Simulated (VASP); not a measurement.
Input of a VASP 6.6.1 run:

File INCAR:

```
SYSTEM = ZnTeH4N2
ALGO = Normal
EDIFF = 1E-8
ENCUT = 520
GGA = PE
ISIF = 2
ISMEAR = -1
LASPH = .TRUE.
LCHARG = .FALSE.
LEFG = .TRUE.
LREAL = Auto
LWAVE = .FALSE.
NBANDS = 46
NELM = 100
PREC = Accurate
SIGMA = 0.05
```

File KPOINTS:

```
k-points
0
G
  7 5 4
  0 0 0
```

Contents of POSCAR:

```
ZnTeH4N2
1.0
    4.2222000000      0.0000000000      0.0000000000
    0.0000000000      6.9057000000      0.0000000000
   -1.1333912842      0.0000000000      7.2146166778
Zn Te H N
2 2 8 4
Direct
    0.7668000000      0.9555000000      0.5505000000
    0.2332000000      0.4555000000      0.4495000000
    0.7830500000      0.3284000000      0.6273600000
    0.2169500000      0.8284000000      0.3726400000
    0.8142000000      0.7061000000      0.8068000000
    0.1858000000      0.2061000000      0.1932000000
    0.0315000000      0.8628000000      0.8731000000
    0.9685000000      0.3628000000      0.1269000000
    0.6020000000      0.0404000000      0.9186000000
    0.3980000000      0.5404000000      0.0814000000
    0.7532000000      0.8815000000      0.0581000000
    0.2468000000      0.3815000000      0.9419000000
    0.8310000000      0.8360000000      0.8168000000
    0.1690000000      0.3360000000      0.1832000000
    0.6060000000      0.9040000000      0.9323000000
    0.3940000000      0.4040000000      0.0677000000
```

Potentials or basis: VASP PAW PBE potentials, release 64 (Zn, Te, H, N).

Launch:

```bash
$ cat potpaw_PBE.64/Zn/POTCAR potpaw_PBE.64/Te/POTCAR potpaw_PBE.64/H/POTCAR potpaw_PBE.64/N/POTCAR > POTCAR
$ mpirun -np 1 vasp_std > vasp.out
```

(1) What does it give for the band gap on the k mesh?

(2) Estimate the largest force.

## Answers

(1) 2.34 eV.

(2) 8.441 eV/Å.

Caveat: without QUAD_EFG the Cq values of the log hold for a quadrupole moment of 1 mb, not for the nuclei; spin-orbit coupling is left out, which moves the levels of the heavy elements; forces of over 1 eV/Å act on the atoms, so gaps and moduli don't describe the material at rest.

The VASP run behind this (16 atoms in its input) needed 7.1 min (wall time) on one MPI rank of Intel Xeon 6975P-C (Granite Rapids). The host was shared with other jobs, which can slow a run.
